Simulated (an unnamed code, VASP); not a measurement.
**Al4Si in VASP and in the unnamed code**

Contents of INCAR:

```
  PREC = Accurate
  ENCUT = 520
  EDIFF = 1E-7
  ISMEAR = -1
  SIGMA = 0.08
  LREAL = False
  LASPH = True
  NELM = 60
  ALGO = Normal
  ISIF = 2
  LWAVE = False
  LCHARG = False
  LDIPOL = True
  IDIPOL = 3
  DIPOL = 0.5 0.5 0.500
  GGA = PE
  NBANDS = 16
```

Contents of KPOINTS:

```
Automatic mesh
0
Gamma
  16 16 1
```

File POSCAR:

```
Al4Si
1.0
    2.8574853682      0.0000000000      0.0000000000
   -1.4287426841      2.4746549198      0.0000000000
    0.0000000000      0.0000000000     25.3325000000
Si Al
1 4
Direct
    0.8333333333      0.1666666667      0.3137545030
    0.1666666667      0.8333333333      0.4073592054
    0.5000000000      0.5000000000      0.4999999998
    0.8333333333      0.1666666667      0.5926407961
    0.1666666667      0.8333333333      0.6862454957
```

Input for the unnamed code:

```yaml
crystal:
  lattice:
    - [2.8574853682, 0.0, 0.0]
    - [-1.4287426841, 2.4746549198, 0.0]
    - [0.0, 0.0, 25.3325]
  atoms:
    - { symbol: Si, position: [0.8333333333, 0.1666666667, 0.313754503] }
    - { symbol: Al, position: [0.1666666667, 0.8333333333, 0.4073592054] }
    - { symbol: Al, position: [0.5, 0.5, 0.4999999998] }
    - { symbol: Al, position: [0.8333333333, 0.1666666667, 0.5926407961] }
    - { symbol: Al, position: [0.1666666667, 0.8333333333, 0.6862454957] }
kpoints:
  mp_grid: { grid: [16, 16, 1] }
scf:
  occupations: { method: fermi_dirac, width: 0.08 }
hamiltonian:
  xc: pbe
  pseudopotentials: { kind: all_electron, lapw: { basis_error: 0.001 } }
output:
  forces: true
  stress: true
  eigenvalues: true
efield:
  axis: 3
  amplitude: 0
  dipole_correction: true
```

Alike in both runs: task single point; functional PBE; k mesh 16 × 16 × 1; occupations fermi-dirac, width 0.08 eV; no spin polarisation.

|  | VASP | unnamed code |
| --- | --- | --- |
| version | VASP 6.6.1 | unnamed code |
| potentials or method | VASP PAW PBE potentials, release 64 (Si, Al), cutoff 520 eV | all-electron LAPW, scalar-relativistic |

|  | VASP | unnamed code | unnamed code less VASP |
| --- | --- | --- | --- |
| rms of the force components (eV/Å) | 0.151 | 0.151 | -0.0005 |

Atom by atom the forces differ by 0.001 eV/Å (rms over components). The unnamed code ran all-electron here, and VASP with PAW potentials.

Cost of the runs:

|  | VASP | unnamed code |
| --- | --- | --- |
| wall time | not given | 11 s |
| run on | 1 core | 2 threads |
| processor | AMD EPYC 7R13 | Intel Xeon Platinum 8488C (Sapphire Rapids) |
| launch command | `mpirun -np 1 vasp_std > vasp.out` | `dft run input.yaml --threads 2 --pin off --max-ram 4096MiB --backend cpu --events-out ev --progress --plain --runs-dir out` |

Each time is that of a single run on a host shared with other jobs, which can slow it. A time includes anything else that the run computed. The unnamed code was a development build.
